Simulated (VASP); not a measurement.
Input of a VASP 6.6.1 run:

INCAR

```
  PREC = Accurate
  ENCUT = 520
  EDIFF = 1E-6
  ISMEAR = 0
  SIGMA = 0.02
  LREAL = F
  LASPH = T
  NELM = 120
  ALGO = Normal
  ISIF = 2
  LWAVE = F
  LCHARG = F
  LDIPOL = T
  IDIPOL = 3
  DIPOL = 0.5 0.5 0.500
  GGA = PE
  IVDW = 12
  NBANDS = 16
  GGA_COMPAT = F
  NELMDL = -8
```

File KPOINTS:

```
regular mesh
0
Gamma
  9 9 1
```

POSCAR

```
ZnO
1.0
    3.4030000000      0.0000000000      0.0000000000
   -1.7015000000      2.9470844491      0.0000000000
    0.0000000000      0.0000000000     28.0000000000
Zn O
1 1
Direct
    0.3333333333      0.6666666667      0.5000000000
    0.6666666667      0.3333333333      0.5000000000
```

Potentials or basis: VASP PAW PBE potentials, release 64 (Zn, O).

Launch:

```bash
$ cat potpaw_PBE.64/Zn/POTCAR potpaw_PBE.64/O/POTCAR > POTCAR
$ mpirun -np 1 vasp_std > vasp.out
```

(1) Predict the dispersion energy per atom.

(2) What does it give for the band gap on the k mesh?

Answers

(1) -0.075 eV.

(2) 1.59 eV.

The PBE+D3(BJ) single point behind this (2 atoms in its input) needed 61 s (wall time) on one MPI rank of Intel Xeon 8481C. The host was shared with other jobs.
